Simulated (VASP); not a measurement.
# Be (P6_3/mmc) in VASP: a series of runs, part 2 of 2

VASP 6.6.1. The steps go on from the part before.

**3. Single point, PBEsol**

File INCAR:

```
SYSTEM = Be
PREC = Accurate
ENCUT = 520
EDIFF = 1E-6
ISMEAR = -1
SIGMA = 0.1
LREAL = .False.
LASPH = .True.
NELM = 80
ALGO = Normal
ISIF = 2
LWAVE = .False.
LCHARG = .False.
GGA = PS
NBANDS = 9
```

File KPOINTS:

```
regular mesh
0
Gamma
  24 24 14
  0 0 0
```

File POSCAR:

```
Be
1.0
    1.9668242815      0.0000000000      0.0000000000
   -0.9834121407      1.7033197925      0.0000000000
    0.0000000000      0.0000000000      3.1449118879
Be
2
Direct
    0.3333333333      0.6666666667      0.2500000000
    0.6666666667      0.3333333333      0.7500000000
```

Potentials or basis: VASP PAW PBE potentials, release 64 (Be).

Launch:

```
> cat potpaw_PBE.64/Be/POTCAR > POTCAR
> mpirun -np 1 vasp_std > vasp.out
```

OUTCAR:

```text
SYSTEM = Be
   PREC = Accurate
   ENCUT = 520
   EDIFF = 1E-6
   ISMEAR = -1
   LREAL = .False.
   LASPH = .True.
   NELM = 80
   ISIF = 2
   GGA = PS

 ion  position               nearest neighbor table
   1  0.333  0.667  0.250-   2 1.94   2 1.94   2 1.94   2 1.94   2 1.94   2 1.94
   2  0.667  0.333  0.750-   1 1.94   1 1.94   1 1.94   1 1.94   1 1.94   1 1.94

  LATTYP: Found a hexagonal cell.
 ALAT       =     1.9668242815
 C/A-ratio  =     1.5989795924

  Lattice vectors:

 A1 = (   1.9668242815,   0.0000000000,   0.0000000000)
 A2 = (  -0.9834121407,   1.7033197925,   0.0000000000)
 A3 = (   0.0000000000,   0.0000000000,   3.1449118879)

Analysis of symmetry for initial positions (statically):
=====================================================================
 Subroutine PRICEL returns:
 Original cell was already a primitive cell.

 Routine SETGRP: Setting up the symmetry group for a
 hexagonal supercell.

 Subroutine GETGRP returns: Found 24 space group operations
 (whereof 12 operations were pure point group operations)
 out of a pool of 24 trial point group operations.

The static configuration has the point symmetry D_3d.
 The point group associated with its full space group is D_6h.

Analysis of symmetry for dynamics (positions and initial velocities):
=====================================================================
 Subroutine PRICEL returns:
 Original cell was already a primitive cell.

 Routine SETGRP: Setting up the symmetry group for a
 hexagonal supercell.

 Subroutine GETGRP returns: Found 24 space group operations
 (whereof 12 operations were pure point group operations)
 out of a pool of 24 trial point group operations.

The dynamic configuration has the point symmetry D_3d.
 The point group associated with its full space group is D_6h.

 Subroutine INISYM returns: Found 24 space group operations
 (whereof 12 operations are pure point group operations),
 and found     1 'primitive' translations

----------------------------------------------------------------------------------------

                                     Primitive cell

  volume of cell :      10.5359

  direct lattice vectors                    reciprocal lattice vectors
     1.966824282  0.000000000  0.000000000     0.508433829  0.293544408  0.000000000
    -0.983412141  1.703319793  0.000000000     0.000000000  0.587088816  0.000000000
     0.000000000  0.000000000  3.144911888     0.000000000  0.000000000  0.317973932

  length of vectors
     1.966824282  1.966824281  3.144911888     0.587088816  0.587088816  0.317973932

  position of ions in fractional coordinates (direct lattice)
     0.333333333  0.666666667  0.250000000
     0.666666667  0.333333333  0.750000000

  ion indices of the primitive-cell ions
   primitive index   ion index
                 1           1
                 2           2

----------------------------------------------------------------------------------------

 KPOINTS: regular mesh

Automatic generation of k-mesh.
 Grid dimensions read from file:
 generate k-points for:   24   24   14

 Generating k-lattice:

  Cartesian coordinates                     Fractional coordinates (reciprocal lattice)
     0.021184743  0.012231017  0.000000000     0.041666667 -0.000000000  0.000000000
     0.000000000  0.024462034  0.000000000     0.000000000  0.041666667  0.000000000
     0.000000000  0.000000000  0.022712424     0.000000000  0.000000000  0.071428571

  Length of vectors
     0.024462034  0.024462034  0.022712424

  Shift w.r.t. Gamma in fractional coordinates (k-lattice)
     0.000000000  0.000000000  0.000000000

 Subroutine IBZKPT returns following result:
 ===========================================

 Found    488 irreducible k-points:

 Following reciprocal coordinates:
            Coordinates               Weight
  0.000000  0.000000  0.000000      1.000000
  0.041667  0.000000  0.000000      6.000000
  0.083333  0.000000  0.000000      6.000000
  0.125000 -0.000000  0.000000      6.000000
  0.166667  0.000000  0.000000      6.000000
  0.208333  0.000000  0.000000      6.000000
[... 16 lines left out ...]
  0.416667  0.041667  0.000000     12.000000
  0.458333  0.041667  0.000000     12.000000
 [... further k-points ...]
   k-points           NKPTS =    488   k-points in BZ     NKDIM =    488   number of bands    NBANDS=      9
   number of dos      NEDOS =    301   number of ions     NIONS =      2
   total plane-waves  NPLWV =   6144
   dimension x,y,z NGX =    16 NGY =   16 NGZ =   24
   dimension x,y,z NGXF=    32 NGYF=   32 NGZF=   48
   ions per type =               2
   NGX,Y,Z   is equivalent  to a cutoff of  13.52, 13.52, 12.69 a.u.
   NGXF,Y,Z  is equivalent  to a cutoff of  27.05, 27.05, 25.37 a.u.
 SYSTEM =  Be
   PREC   = accura    normal or accurate (medium, high low for compatibility)
   ISTART =      0    job   : 0-new  1-cont  2-samecut
   ICHARG =      2    charge: 1-file 2-atom 10-const
   ISPIN  =      1    spin polarized calculation?
   LNONCOLLINEAR =      F non collinear calculations
   LSORBIT =      F    spin-orbit coupling
   LASPH  =      T    aspherical Exc in radial PAW
   ENCUT  =  520.0 eV  38.22 Ry    6.18 a.u.   3.66  3.66  5.85*2*pi/ulx,y,z
   NELM   =     80;   NELMIN=  2; NELMDL= -5     # of ELM steps
   EDIFF  = 0.1E-05   stopping-criterion for ELM
   LREAL  =      F    real-space projection
   EDIFFG = 0.1E-04   stopping-criterion for IOM
   NSW    =      0    number of steps for IOM
   IBRION =     -1    ionic relax: 0-MD 1-quasi-New 2-CG
   NFREE  =      0    steps in history (QN), initial steepest desc. (CG)
   ISIF   =      2    stress and relaxation
   ISYM   =      2    0-nonsym 1-usesym 2-fastsym
   POTIM  = 0.5000    time-step for ionic-motion
   TEBEG  =    0.0;   TEEND  =   0.0 temperature during run
   PSTRESS=    0.0 pullay stress
   NELECT =       4.0000    total number of electrons
   NUPDOWN=      -1.0000    fix difference up-down
   EMIN   =  10.00;   EMAX   =-10.00  energy-range for DOS
   EFERMI =   0.00;   METHOD = LEGACY
   ISMEAR =    -1;   SIGMA  =   0.10  broadening in eV -4-tet -1-fermi 0-gaus
   EFERMI_NEDOS =   21; number of points for ismear=-14 and -15
   IALGO  =     38    algorithm
   IMIX   =      4    mixing-type and parameters
     AMIX     =   0.40;   BMIX     =  1.00
     AMIX_MAG =   1.60;   BMIX_MAG =  1.00
  volume/ion in A,a.u.               =       5.27        35.55
  Fermi-wavevector in a.u.,A,eV,Ry     =   1.185418  2.240115 19.119113  1.405215
  Thomas-Fermi vector in A             =   2.321612
   LORBIT       =      0    0 simple, 1 ext, 2 COOP (PROOUT), +10 PAW based schemes
   GGA     = PS    functional components
   LHFCALC =     F    Hartree Fock is set to
   AEXX    =    0.0000 exact exchange contribution
   IVDW    =     0    specifies the selected vdW correction
   LEPSILON=     F    determine dielectric tensor
   LRPA    =     F    only Hartree local field effects (RPA)
 non-spin polarized calculation
  energy-cutoff  :      520.00
  volume of cell :       10.54
 maximum number of plane-waves:       300
 NGX is ok and might be reduce to    16

 number of electron       4.0000000 magnetization

 Free energy of the ion-electron system (eV)
  ---------------------------------------------------
  ext. energy  EPLUGINS =         0.00000000
  ---------------------------------------------------
  free energy    TOTEN  =        -6.83972686 eV

  energy without entropy =       -6.83504007  energy(sigma->0) =       -6.83738346

 E-fermi :  10.8162     XC(G=0): -12.0243

 val. band max:       10.8125343594   @ k =   0.3333   0.0417   0.0000
 cond. band min:      10.8310543185   @ k =   0.2500   0.2083   0.0714
 fundamental gap:      0.0185199591
 Fermi energy:        10.8161565562

 k-point     1 :       0.0000    0.0000    0.0000
  band No.  band energies     occupation
      1      -2.7357      2.00000
      2       4.4925      2.00000
      3      13.4398      0.00000
      4      33.1219      0.00000
      5      33.1219      0.00000
      6      36.7718      0.00000
      7      36.7718      0.00000
      8      39.1982      0.00000
      9      45.9338      0.00000
[... 265 lines left out ...]
 k-point    24 :       0.4583    0.0417    0.0000
  band No.  band energies     occupation
      1       4.0831      2.00000
      2       7.5757      2.00000
      3      15.3172      0.00000
      4      19.2477      0.00000
      5      20.5527      0.00000
      6      22.1955      0.00000
      7      26.3078      0.00000
      8      34.0080      0.00000
      9      39.3570      0.00000

 [... further k-points ...]

------------------------ aborting loop because EDIFF is reached ----------------------------------------

  FORCE on cell =-STRESS in cart. coord.  units (eV):
  Direction    XX          YY          ZZ          XY          YZ          ZX
  --------------------------------------------------------------------------------------
  -------------------------------------------------------------------------------------
  Total        6.2919177      6.2919177      6.2991517      0.0000000      0.0000000     -0.0000000
  in kB      956.8048765    956.8048765    957.9049348      0.0000000      0.0000000     -0.0000000
  external PRESSURE =     957.1715626 kB  Pullay stress =       0.0000000 kB

 VOLUME and BASIS-vectors are now :
 -----------------------------------------------------------------------------
  energy-cutoff  :      520.00
  volume of cell :       10.54
      direct lattice vectors                 reciprocal lattice vectors
     1.966824282  0.000000000  0.000000000     0.508433829  0.293544408  0.000000000
    -0.983412141  1.703319793  0.000000000     0.000000000  0.587088816  0.000000000
     0.000000000  0.000000000  3.144911888     0.000000000  0.000000000  0.317973932

 POSITION                                       TOTAL-FORCE (eV/Angst)
 -----------------------------------------------------------------------------------
     -0.00000      1.13555      0.78623         0.000000     -0.000000      0.000000
      0.98341      0.56777      2.35868        -0.000000      0.000000      0.000000
 -----------------------------------------------------------------------------------
    total drift:                                0.000000     -0.000000      0.000000

  FREE ENERGIE OF THE ION-ELECTRON SYSTEM (eV)
  ---------------------------------------------------
  free  energy   TOTEN  =        -6.8397268566 eV

  energy  without entropy=       -6.8350400689  energy(sigma->0) =       -6.83738346
```

OSZICAR:

```text
N       E                     dE             d eps       ncg     rms          rms(c)
DAV:   1    -0.352592015372E+00   -0.35259E+00   -0.19955E+03  9008   0.387E+02
DAV:   2    -0.686464206878E+01   -0.65121E+01   -0.63413E+01 12577   0.684E+01
DAV:   3    -0.692253756745E+01   -0.57895E-01   -0.57658E-01 10037   0.424E+00
DAV:   4    -0.692259597342E+01   -0.58406E-04   -0.58403E-04 10844   0.136E-01
DAV:   5    -0.692259600316E+01   -0.29736E-07   -0.30070E-07  9748   0.290E-03    0.192E+00
DAV:   6    -0.686208097058E+01    0.60515E-01   -0.13124E-02  9256   0.142E+00    0.119E+00
DAV:   7    -0.683979794328E+01    0.22283E-01   -0.11435E-02  9103   0.123E+00    0.375E-02
DAV:   8    -0.683972483410E+01    0.73109E-04   -0.34676E-05  9661   0.530E-02    0.233E-02
DAV:   9    -0.683972675372E+01   -0.19196E-05   -0.12099E-06 10436   0.636E-03    0.118E-03
DAV:  10    -0.683972685655E+01   -0.10283E-06   -0.37723E-09  5583   0.469E-04
   1 F= -.68397269E+01 E0= -.68373835E+01  d E =-.468679E-02
```

Run time: 40 s. Hardware: 1 thread of Oxide Virtual Turin-like, shared host; peak memory 0.11 GiB.

Results:

| Property | Result |
| --- | --- |
| Free energy | -6.8397 eV |
| Pressure | 95.7 GPa |
| Band gap on the k mesh | zero (bands 2 and 3 overlap by 2.58 eV) |

Stress tensor (GPa, compression positive):
```
95.68  0.00  0.00
 0.00 95.68  0.00
 0.00  0.00 95.79
```

Caveat: the cell stands under pressure; the PAW data sets were made with another functional, which shifts forces and pressure a little.

**4. Single point, PBEsol**

This run uses another cell than the first one, of 6.08 Å³/atom.

File INCAR:

```
SYSTEM = Be
ALGO = Fast ; EDIFF = 1E-7
ENCUT = 520 ; GGA = PS
ISIF = 2 ; ISMEAR = -1
LASPH = .TRUE. ; LCHARG = .FALSE.
LREAL = .FALSE. ; LWAVE = .FALSE.
NBANDS = 9 ; NELM = 60
PREC = Accurate ; SIGMA = 0.1
```

File KPOINTS:

```
k-points
0
G
  24 24 12
  0 0 0
```

File POSCAR:

```
Be
1.0
    2.0661775009      0.0000000000      0.0000000000
   -1.0330887505      1.7893622045      0.0000000000
    0.0000000000      0.0000000000      3.2878709321
Be
2
Direct
    0.3333333333      0.6666666667      0.2500000000
    0.6666666667      0.3333333333      0.7500000000
```

Launch:

```
> cat potpaw_PBE.64/Be/POTCAR > POTCAR
> mpirun -np 1 vasp_std > vasp.out
```

Run time: 44 s. Hardware: 1 thread of Oxide Virtual Turin-like, shared host; peak memory 0.11 GiB.

Results (log left out):

```yaml
Free_energy: -7.5481 eV
Pressure: 48.6 GPa
Band_gap_on_the_k_mesh: zero (bands 2 and 3 overlap by 2.36 eV)
```

Levels at points of the mesh, in eV from the Fermi level:
| k point | band 1 | band 2 | band 3 | band 4 | band 5 | band 6 |
| --- | --- | --- | --- | --- | --- | --- |
| (0.00, 0.00, 0.00) | -12.78 | -5.60 | 2.00 | 19.88 | 19.88 | 23.23 |
| (0.50, 0.00, 0.00) | -6.03 | -3.32 | 4.30 | 7.47 | 8.62 | 11.63 |
| (0.00, 0.00, 0.50) | -10.47 | -10.47 | 12.75 | 12.75 | 21.89 | 21.89 |
| (0.50, 0.00, 0.50) | -4.47 | -4.47 | 2.58 | 2.58 | 14.76 | 14.76 |

Caveat: the cell stands under pressure; the PAW data sets were made with another functional, which shifts forces and pressure a little.

**5. Single point, PBEsol**

This run uses another cell than the first one, of 6.08 Å³/atom.

File INCAR:

```
PREC     = Accurate       # precision mode
ENCUT    = 520            # plane-wave cutoff, eV
EDIFF    = 1E-7           # SCF threshold, eV
ISMEAR   = -1             # smearing method
SIGMA    = 0.1            # smearing width, eV
LREAL    = F              # projectors in reciprocal space
LASPH    = T              # aspherical terms in the spheres
NELM     = 60             # most SCF steps
ALGO     = Normal         # electronic algorithm
ISIF     = 2              # what is computed and relaxed
LWAVE    = F              # write WAVECAR
LCHARG   = T              # write CHGCAR
GGA      = PS             # functional
LELF     = T              # ELF
LVHAR    = T            
NBANDS   = 9              # bands
```

File KPOINTS:

```
regular mesh
0
Gamma
  24 24 12
```

POSCAR is that of step 4.

Launch:

```
> cat potpaw_PBE.64/Be/POTCAR > POTCAR
> mpirun -np 1 vasp_std > vasp.out
```

Run time: 34 s. Hardware: 1 thread of Oxide Virtual Turin-like, shared host; peak memory 0.11 GiB.

Results (log left out):

| Property | Result |
| --- | --- |
| Free energy | -7.5481 eV |
| Pressure | 48.6 GPa |
| Band gap on the k mesh | zero (bands 2 and 3 overlap by 2.36 eV) |

Levels at points of the mesh, in eV from the Fermi level:
```csv
k point,band 1,band 2,band 3,band 4,band 5
"(0.00, 0.00, 0.00)",-12.78,-5.60,2.00,19.88,19.88
"(0.50, 0.00, 0.00)",-6.03,-3.32,4.30,7.47,8.62
"(0.00, 0.00, 0.50)",-10.47,-10.47,12.75,12.75,21.89
"(0.50, 0.00, 0.50)",-4.47,-4.47,2.58,2.58,14.76
```

Caveat: the cell stands under pressure; the PAW data sets were made with another functional, which shifts forces and pressure a little.

**6. Single point, PBEsol**

This run uses another cell than the first one, of 6.84 Å³/atom.

File INCAR:

```
SYSTEM = Be
PREC = Accurate
ENCUT = 520
EDIFF = 1E-7
ISMEAR = -1
SIGMA = 0.1
LREAL = .False.
LASPH = .True.
NELM = 80
ALGO = Normal
ISIF = 2
LWAVE = .False.
LCHARG = .False.
GGA = PS
NBANDS = 9
```

File KPOINTS:

```
Automatic mesh
0
Gamma
  24 24 12
  0 0 0
```

File POSCAR:

```
Be
1.0
    2.1520676201      0.0000000000      0.0000000000
   -1.0760338101      1.8637452296      0.0000000000
    0.0000000000      0.0000000000      3.4091684359
Be
2
Direct
    0.3333333333      0.6666666667      0.2500000000
    0.6666666667      0.3333333333      0.7500000000
```

Potentials or basis: VASP PAW PBE potentials, release 64 (Be).

Launch:

```
> cat potpaw_PBE.64/Be/POTCAR > POTCAR
> mpirun -np 1 vasp_std > vasp.out
```

Wall time 34 s (1 thread of Oxide Virtual Turin-like, shared host); peak memory 0.12 GiB.

The run converged. Its results:

```yaml
Free_energy: -7.8717 eV
Pressure: 21.7 GPa
Band_gap_on_the_k_mesh: zero (bands 2 and 3 overlap by 2.23 eV)
```

Stress tensor (GPa, compression positive):
```
21.71  0.00  0.00
 0.00 21.71  0.00
 0.00  0.00 21.79
```

Levels at points of the mesh, in eV from the Fermi level:
```csv
k point,band 1,band 2,band 3,band 4,band 5
"(0.00, 0.00, 0.00)",-12.13,-5.06,1.57,18.06,18.06
"(0.50, 0.00, 0.00)",-5.56,-3.23,3.99,7.01,7.73
"(0.00, 0.00, 0.50)",-9.88,-9.88,11.80,11.80,19.90
"(0.50, 0.00, 0.50)",-4.07,-4.07,2.11,2.11,13.47
```

Caveat: the cell stands under pressure; the PAW data sets were made with another functional, which shifts forces and pressure a little.

**7. Summary**

| cell | k mesh | gap on the mesh (eV) | pressure (GPa) |
| --- | --- | --- | --- |
| a = 1.967, b = 1.967, c = 3.145 Å, angles 90.0, 90.0, 120.0°, 2 atoms | 24 × 24 × 14 | none | 95.7 |
| a = 2.066, b = 2.066, c = 3.288 Å, angles 90.0, 90.0, 120.0°, 2 atoms | 24 × 24 × 12 | none | 48.6 |
| a = 2.152, b = 2.152, c = 3.409 Å, angles 90.0, 90.0, 120.0°, 2 atoms | 24 × 24 × 12 | none | 21.7 |

Alike in all rows: task single point; level PBEsol; potentials or basis VASP PAW PBE potentials, release 64 (Be); no spin polarisation; cutoff (eV) 520; smearing fermi-dirac 0.1 eV.

Caveats: the cell stands under pressure; the PAW data sets were made with another functional, which shifts forces and pressure a little.

Total energies depend on the potentials used, so only differences within one code and one set of settings carry meaning.

The gap in the log of VASP goes by the Fermi energy; the results here count the filled bands.